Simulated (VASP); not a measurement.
# Co (I4/mmm) in VASP: notebook

Co is run at these levels: PBE; tasks: single point.

Everything below comes from runs of VASP 6.6.1. Logs are shortened: lines on timing, memory, paths and dates and some standing lists are left out, and cuts for length are marked.

## (1) The cell of the first run

Symmetry: I4/mmm, No. 139, tetragonal system. The conventional cell has a = 2.860 Å, b = 2.860 Å, c = 2.674 Å, α = 90.00°, β = 90.00°, γ = 90.00°. Co (site symmetry 4/mmm) has 14 Co at 2.42 to 2.86 Å within 3.2 Å.

## (2) Single point, PBE, collinear spin, ferromagnetic start

INCAR

```
SYSTEM = Co
PREC = Accurate ; ENCUT = 520
EDIFF = 1E-6 ; ISMEAR = 0
SIGMA = 0.1 ; LREAL = .False.
LASPH = .True. ; NELM = 150
ALGO = Normal ; ISIF = 2
LWAVE = .False. ; LCHARG = .True.
ISPIN = 2 ; MAGMOM = 3
LORBIT = 11 ; LMAXMIX = 4
GGA = PE ; LELF = .True.
LVHAR = .True. ; NBANDS = 14
```

KPOINTS

```
regular mesh
0
Gamma
  10 10 10
  0 0 0
```

POSCAR

```
Co
1.0
   -1.4302440545      1.4302440545      1.3372142032
    1.4302440545     -1.4302440545      1.3372142032
    1.4302440545      1.4302440545     -1.3372142032
Co
1
Direct
    0.0000000000      0.0000000000      0.0000000000
```

Potentials or basis: VASP PAW PBE potentials, release 64 (Co).

Command:

```bash
> cat potpaw_PBE.64/Co/POTCAR > POTCAR
> mpirun -np 1 vasp_std > vasp.out
```

OUTCAR:

```text
SYSTEM = Co
   PREC = Accurate
   ENCUT = 520
   EDIFF = 1E-6
   ISMEAR = 0
   LREAL = .False.
   LASPH = .True.
   NELM = 150
   ISIF = 2
   ISPIN = 2
   LORBIT = 11
   GGA = PE

 ion  position               nearest neighbor table
   1  0.000  0.000  0.000-

  LATTYP: Found a body centered tetragonal cell.
 ALAT       =     2.8604881090
 C/A-ratio  =     0.9349552610

  Lattice vectors:

 A1 = (  -1.4302440545,   1.4302440545,   1.3372142032)
 A2 = (   1.4302440545,  -1.4302440545,   1.3372142032)
 A3 = (   1.4302440545,   1.4302440545,  -1.3372142032)

Analysis of symmetry for initial positions (statically):
=====================================================================
 Subroutine PRICEL returns:
 Original cell was already a primitive cell.

 Routine SETGRP: Setting up the symmetry group for a
 body centered tetragonal supercell.

 Subroutine GETGRP returns: Found 16 space group operations
 (whereof 16 operations were pure point group operations)
 out of a pool of 16 trial point group operations.

The static configuration has the point symmetry D_4h.

Analysis of symmetry for dynamics (positions and initial velocities):
=====================================================================
 Subroutine PRICEL returns:
 Original cell was already a primitive cell.

 Routine SETGRP: Setting up the symmetry group for a
 body centered tetragonal supercell.

 Subroutine GETGRP returns: Found 16 space group operations
 (whereof 16 operations were pure point group operations)
 out of a pool of 16 trial point group operations.

The dynamic configuration has the point symmetry D_4h.

Analysis of structural, dynamic, and magnetic symmetry:
=====================================================================
 Subroutine PRICEL returns:
 Original cell was already a primitive cell.

 Routine SETGRP: Setting up the symmetry group for a
 body centered tetragonal supercell.

 Subroutine GETGRP returns: Found 16 space group operations
 (whereof 16 operations were pure point group operations)
 out of a pool of 16 trial point group operations.

The overall configuration has the point symmetry D_4h.

 Subroutine INISYM returns: Found 16 space group operations
 (whereof 16 operations are pure point group operations),
 and found     1 'primitive' translations

----------------------------------------------------------------------------------------

                                     Primitive cell

  volume of cell :      10.9416

[... 126 lines left out ...]

 Free energy of the ion-electron system (eV)
  ---------------------------------------------------
  ext. energy  EPLUGINS =         0.00000000
  ---------------------------------------------------
  free energy    TOTEN  =        -6.95674026 eV

  energy without entropy =       -6.95084912  energy(sigma->0) =       -6.95379469

 E-fermi :  10.4549     XC(G=0): -13.3564

 val. band max:       10.4359279022   @ k =   0.5000   0.3000   0.0000
 cond. band min:      10.4556813220   @ k =  -0.3000  -0.3000   0.3000
 fundamental gap:      0.0197534198
 Fermi energy:        10.4549392281

 spin component 1

 k-point     1 :       0.0000    0.0000    0.0000
  band No.  band energies     occupation
      1       1.2545      1.00000
      2       7.2027      1.00000
      3       7.5660      1.00000
      4       7.5660      1.00000
      5       8.4316      1.00000
      6       8.5825      1.00000
      7      35.1755      0.00000
      8      35.1755      0.00000
      9      36.9148      0.00000
     10      40.4785      0.00000
     11      41.5655      0.00000
     12      41.6323      0.00000
     13      42.2555      0.00000
     14      42.2555      0.00000
[... 379 lines left out ...]
      3       6.9178      1.00000
      4       8.6464      1.00000
      5       8.8780      1.00000
      6      14.4700      0.00000
      7      18.1043      0.00000
      8      20.0480      0.00000
      9      29.4662      0.00000
     10      37.8536      0.00000
     11      40.3340      0.00000
     12      45.7754      0.00000
     13      47.5354      0.00000
     14      50.6892      0.00000

 [... further k-points ...]

 spin component 2

 k-point     1 :       0.0000    0.0000    0.0000
  band No.  band energies     occupation
      1       1.3098      1.00000
      2       8.6637      1.00000
      3       9.2074      1.00000
      4       9.2075      1.00000
      5      10.5303      0.14322
      6      11.0724      0.00000
      7      34.9630      0.00000
      8      34.9630      0.00000
      9      36.7236      0.00000
     10      40.5813      0.00000
     11      41.6691      0.00000
     12      41.9233      0.00000
     13      43.0809      0.00000
     14      43.0809      0.00000
[... 379 lines left out ...]
      3       8.1981      1.00000
      4      10.7639      0.00001
      5      10.9150      0.00000
      6      15.4150      0.00000
      7      18.7844      0.00000
      8      20.6590      0.00000
      9      29.8138      0.00000
     10      37.9301      0.00000
     11      40.3664      0.00000
     12      47.4062      0.00000
     13      49.8187      0.00000
     14      51.2724      0.00000

 [... further k-points ...]

------------------------ aborting loop because EDIFF is reached ----------------------------------------

  FORCE on cell =-STRESS in cart. coord.  units (eV):
  Direction    XX          YY          ZZ          XY          YZ          ZX
  --------------------------------------------------------------------------------------
  -------------------------------------------------------------------------------------
  Total        0.2216592      0.2216592      0.0772336      0.0000000      0.0000000     -0.0000000
  in kB       32.4575021     32.4575021     11.3092985      0.0000000      0.0000000     -0.0000000
  external PRESSURE =      25.4081009 kB  Pullay stress =       0.0000000 kB

 VOLUME and BASIS-vectors are now :
 -----------------------------------------------------------------------------
  energy-cutoff  :      520.00
  volume of cell :       10.94
      direct lattice vectors                 reciprocal lattice vectors
    -1.430244054  1.430244054  1.337214203     0.000000000  0.349590686  0.373911673
     1.430244054 -1.430244054  1.337214203     0.349590686  0.000000000  0.373911673
     1.430244054  1.430244054 -1.337214203     0.349590686  0.349590686  0.000000000

 POSITION                                       TOTAL-FORCE (eV/Angst)
 -----------------------------------------------------------------------------------
      0.00000      0.00000      0.00000        -0.000000      0.000000     -0.000000
 -----------------------------------------------------------------------------------
    total drift:                                0.000000      0.000000      0.000000

  FREE ENERGIE OF THE ION-ELECTRON SYSTEM (eV)
  ---------------------------------------------------
  free  energy   TOTEN  =        -6.9567402584 eV

  energy  without entropy=       -6.9508491218  energy(sigma->0) =       -6.95379469

 total charge

# of ion       s       p       d       tot
------------------------------------------
    1        0.488   0.525   7.239   8.252

 magnetization (x)

# of ion       s       p       d       tot
------------------------------------------
    1       -0.004  -0.044   1.827   1.779
```

OSZICAR:

```text
N       E                     dE             d eps       ncg     rms          rms(c)
DAV:   1     0.287902135798E+02    0.28790E+02   -0.40793E+03  5944   0.834E+02
DAV:   2    -0.652029133349E+01   -0.35311E+02   -0.32607E+02  6210   0.149E+02
DAV:   3    -0.773234646890E+01   -0.12121E+01   -0.12051E+01  7186   0.286E+01
DAV:   4    -0.774042421373E+01   -0.80777E-02   -0.80761E-02  6950   0.219E+00
DAV:   5    -0.774053961466E+01   -0.11540E-03   -0.11540E-03  7590   0.245E-01    0.112E+01
DAV:   6    -0.712375656005E+01    0.61678E+00   -0.10224E+01  7926   0.383E+01    0.452E+00
DAV:   7    -0.697439825577E+01    0.14936E+00   -0.11879E+00  6840   0.116E+01    0.258E+00
DAV:   8    -0.696284128010E+01    0.11557E-01   -0.12909E-02  7836   0.905E-01    0.130E+00
DAV:   9    -0.695697068486E+01    0.58706E-02   -0.61338E-03  9418   0.593E-01    0.246E-01
DAV:  10    -0.695675497628E+01    0.21571E-03   -0.20296E-04  7886   0.130E-01    0.432E-02
DAV:  11    -0.695674037311E+01    0.14603E-04   -0.39867E-05  8044   0.598E-02    0.382E-02
DAV:  12    -0.695674025842E+01    0.11468E-06   -0.36652E-06  5200   0.164E-02
   1 F= -.69567403E+01 E0= -.69537947E+01  d E =-.589114E-02  mag=     1.7627
```

stdout:

```text
POSCAR found type information on POSCAR Co
 POSCAR found :  1 types and       1 ions
 scaLAPACK will be used
 LDA part: xc-table for (Slater+PW92), standard interpolation
 POSCAR, INCAR and KPOINTS ok, starting setup
 FFT: planning ... GRIDC
 FFT: planning ... GRID_SOFT
 FFT: planning ... GRID
 WAVECAR not read
 entering main loop
```

Run time: 21 s. Hardware: 1 thread of Intel Xeon Platinum 8488C (Sapphire Rapids), shared host; peak memory 0.14 GiB.

Results:

| Item | Value |
| --- | --- |
| Free energy | -6.9567 eV |
| Pressure | 2.5 GPa |
| Net moment | 1.76 μB per cell |
| Site moments | Co +1.78 μB |
| Valence electrons inside the program's atomic spheres | Co 8.25 |

## (3) Single point, PBE, collinear spin, ferromagnetic start

INCAR

```
SYSTEM = Co
PREC = Accurate ; ENCUT = 600
EDIFF = 1E-6 ; ISMEAR = 0
SIGMA = 0.1 ; LREAL = .False.
LASPH = .True. ; NELM = 200
ALGO = Normal ; ISIF = 2
LWAVE = .False. ; LCHARG = .True.
ISPIN = 2 ; MAGMOM = 3
LORBIT = 11 ; LMAXMIX = 4
GGA = PE ; LELF = .True.
LVHAR = .True. ; NBANDS = 18
GGA_COMPAT = .False.
```

KPOINTS is that of step 2.

POSCAR is that of step 2.

Potentials or basis: VASP PAW PBE potentials, release 64 (Co_sv).

Command:

```bash
> cat potpaw_PBE.64/Co_sv/POTCAR > POTCAR
> mpirun -np 1 vasp_std > vasp.out
```

Run time: 22 s. Hardware: 1 thread of Intel Xeon 6975P-C (Granite Rapids), shared host; peak memory 0.15 GiB.

The run converged. Its results:

| Item | Value |
| --- | --- |
| Free energy | -7.0403 eV |
| Pressure | -0.5 GPa |
| Net moment | 1.77 μB per cell |
| Site moments | Co +1.82 μB |
| Valence electrons inside the program's atomic spheres | Co 15.04 |

Stress tensor (GPa, compression positive):
```
 0.08  0.00  0.00
 0.00  0.08  0.00
 0.00  0.00 -1.59
```

Levels at points of the mesh, in eV from the Fermi level:
Spin up:
| k point | band 5 | band 6 | band 7 | band 8 | band 9 | band 10 | band 11 | band 12 | band 13 | band 14 |
| --- | --- | --- | --- | --- | --- | --- | --- | --- | --- | --- |
| (0.00, 0.00, 0.00) | -9.30 | -3.28 | -2.91 | -2.91 | -2.04 | -1.89 | 24.54 | 24.54 | 26.28 | 29.74 |
| (0.50, 0.00, 0.00) | -5.55 | -4.18 | -2.01 | -1.44 | -0.57 | 0.06 | 6.64 | 17.75 | 19.00 | 22.69 |
| (0.50, 0.50, 0.00) | -5.50 | -3.74 | -2.07 | -2.00 | -0.62 | -0.55 | 5.90 | 19.31 | 21.21 | 24.28 |
| (0.50, 0.50, 0.50) | -5.56 | -5.27 | -0.86 | -0.86 | -0.75 | 8.52 | 8.52 | 11.25 | 14.32 | 15.58 |
Spin down:
```csv
k point,band 6,band 7,band 8,band 9,band 10,band 11
"(0.00, 0.00, 0.00)",-1.81,-1.26,-1.26,0.08,0.63,24.29
"(0.50, 0.00, 0.00)",-2.80,0.05,0.34,0.75,1.25,7.71
"(0.50, 0.50, 0.00)",-2.22,-0.55,-0.11,0.53,1.28,6.94
"(0.50, 0.50, 0.50)",-3.80,0.98,1.02,1.02,8.65,8.65
```
